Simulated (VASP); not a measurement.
Here is a VASP 6.6.1 calculation.

File INCAR:

```
SYSTEM = Cs
ALGO     = Normal         ! electronic algorithm
EDIFF    = 1E-6           ! SCF threshold, eV
ENCUT    = 520            ! plane-wave cutoff, eV
GGA      = PS             ! functional
ISIF     = 2              ! what is computed and relaxed
ISMEAR   = -1             ! smearing method
LASPH    = .True.         ! aspherical terms in the spheres
LCHARG   = .False.        ! write CHGCAR
LREAL    = .False.        ! projectors in reciprocal space
LWAVE    = .False.        ! write WAVECAR
NBANDS   = 16             ! bands
NELM     = 80             ! most SCF steps
PREC     = Accurate       ! precision mode
SIGMA    = 0.05           ! smearing width, eV
```

File KPOINTS:

```
k-points
0
Gamma
  4 4 4
  0 0 0
```

File POSCAR:

```
Cs
1.0
    0.0000000000      3.3763978068      3.3763978068
    3.3763978068      0.0000000000      3.3763978068
    3.3763978068      3.3763978068      0.0000000000
Cs
2
Direct
    0.0000000000      0.0000000000      0.0000000000
    0.2500000000      0.2500000000      0.2500000000
```

Potentials or basis: VASP PAW PBE potentials, release 64 (Cs_sv).

Run with:

```bash
$ cat potpaw_PBE.64/Cs_sv/POTCAR > POTCAR
$ mpirun -np 1 vasp_std > vasp.out
```

(1) Predict the pressure.

(2) Estimate the band gap on the k mesh.

## Answers

(1) 20.6 GPa.

(2) zero (bands 9 and 10 overlap by 0.88 eV).

Caveat: the k points lie up to 0.40 Å⁻¹ apart, too coarse for converged energies and pressures of a metal; the PAW data sets were made with another functional, which shifts forces and pressure a little; spin-orbit coupling is left out, which moves the levels of the heavy elements.

Cost: the PBEsol single point behind this (2 atoms in its input) took 4.9 s on one MPI rank of Intel Xeon 6975P-C (Granite Rapids). The host was shared with other jobs.
